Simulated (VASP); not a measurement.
Here is a VASP 6.6.1 calculation.

POSCAR

```
Ni
1.0
    0.0000000000      1.7692000000      1.7692000000
    1.7692000000      0.0000000000      1.7692000000
    3.5384000000      3.5384000000      0.0000000000
Ni
2
Direct
    0.0000000000      0.0000000000      0.0000000000
    0.0000000000      0.0000000000      0.5000000000
```

The input INCAR.step1:

```
SYSTEM = Ni
PREC     = Accurate       ! precision mode
ENCUT    = 660            ! plane-wave cutoff, eV
ISMEAR   = -1             ! smearing method
SIGMA    = 0.05           ! smearing width, eV
LREAL    = .FALSE.        ! projectors in reciprocal space
LASPH    = .TRUE.         ! aspherical terms in the spheres
NELM     = 200            ! most SCF steps
ISPIN    = 2              ! spin polarisation
MAGMOM   = 0.4 0.4        ! initial moments
LMAXMIX  = 4              ! l up to which the mixer works
NBANDS   = 21             ! bands
GGA      = PE             ! functional
ALGO     = Normal         ! electronic algorithm
EDIFF    = 1E-5           ! SCF threshold, eV
LWAVE    = .TRUE.         ! write WAVECAR
LCHARG   = .FALSE.        ! write CHGCAR
GGA_COMPAT= .FALSE.
```

Contents of INCAR.step2:

```
SYSTEM = Ni
PREC     = Accurate       ! precision mode
ENCUT    = 660            ! plane-wave cutoff, eV
EDIFF    = 1E-6           ! SCF threshold, eV
ISMEAR   = -1             ! smearing method
SIGMA    = 0.05           ! smearing width, eV
LREAL    = .FALSE.        ! projectors in reciprocal space
LASPH    = .TRUE.         ! aspherical terms in the spheres
NELM     = 200            ! most SCF steps
ALGO     = Normal         ! electronic algorithm
ISIF     = 2              ! what is computed and relaxed
LWAVE    = .FALSE.        ! write WAVECAR
LCHARG   = .TRUE.         ! write CHGCAR
ISPIN    = 2              ! spin polarisation
MAGMOM   = 0.4 0.4        ! initial moments
LORBIT   = 11             ! projections on sites
LMAXMIX  = 4              ! l up to which the mixer works
METAGGA  = R2SCAN         ! meta-GGA
LMIXTAU  = .TRUE.       
LELF     = .TRUE.         ! ELF
LVHAR    = .TRUE.       
NBANDS   = 21             ! bands
ISTART   = 1            
GGA_COMPAT= .FALSE.
```

KPOINTS

```
regular mesh
0
G
  14 14 7
  0 0 0
```

Potentials or basis: VASP PAW PBE potentials, release 64 (Ni).

Launch:

```sh
$ cat potpaw_PBE.64/Ni/POTCAR > POTCAR
$ cp INCAR.step1 INCAR
$ mpirun -np 1 vasp_std > vasp.out
$ cp INCAR.step2 INCAR
$ mpirun -np 1 vasp_std > vasp.out
```

Question: Estimate the pressure.

Answer: -9.6 GPa.

Question: Predict the site moments.

Answer: Ni +0.78 μB.

Question: Estimate the net moment.

Answer: 1.50 μB per cell.

Caveat: the cell stands under tension; the PAW data sets were made with another functional, which shifts forces and pressure a little.

Run time: the r2SCAN single point behind this (2 atoms in its input) took 18 min on one MPI rank of virtual AMD Turin. The host was shared with other jobs.
